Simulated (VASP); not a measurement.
Input of a VASP 6.6.1 run:

The input INCAR:

```
  PREC = Accurate
  ENCUT = 600
  EDIFF = 1E-6
  ISMEAR = 0
  SIGMA = 0.1
  LREAL = F
  LASPH = T
  NELM = 200
  ALGO = Normal
  ISIF = 2
  LWAVE = F
  LCHARG = F
  ISPIN = 2
  MAGMOM = 0 1
  LORBIT = 11
  GGA = PE
  NBANDS = 14
  GGA_COMPAT = F
```

File KPOINTS:

```
regular mesh
0
Gamma
  6 6 4
```

POSCAR

```
AlC
1.0
    2.8776888600      0.0000000000      0.0000000000
   -1.4388444300      2.4921516600      0.0000000000
    0.0000000000      0.0000000000      4.6530278100
Al C
1 1
Direct
    0.0000000000      0.0000000000      0.5000000000
    0.0000000000      0.0000000000      0.0000000000
```

Potentials or basis: VASP PAW PBE potentials, release 64 (Al, C).

Run with:

```sh
$ cat potpaw_PBE.64/Al/POTCAR potpaw_PBE.64/C/POTCAR > POTCAR
$ mpirun -np 1 vasp_std > vasp.out
```

Question: Estimate the net moment.

Answer: 0.12 μB per cell.

Question: What does it give for the site moments?

Answer: Al +0.01; C +0.04 μB.

Question: Estimate the pressure.

Answer: -17.7 GPa.

Stress tensor (GPa, compression positive):
```
-11.85   0.00   0.00
  0.00 -11.85   0.00
  0.00   0.00 -29.52
```

Caveat: the k points lie up to 0.42 Å⁻¹ apart; a moment this small can come from the mesh or the smearing.

Timing: the PBE single point behind this (2 atoms in its input) took 46 s on one MPI rank of Intel Xeon 8481C. The host was shared with other jobs.
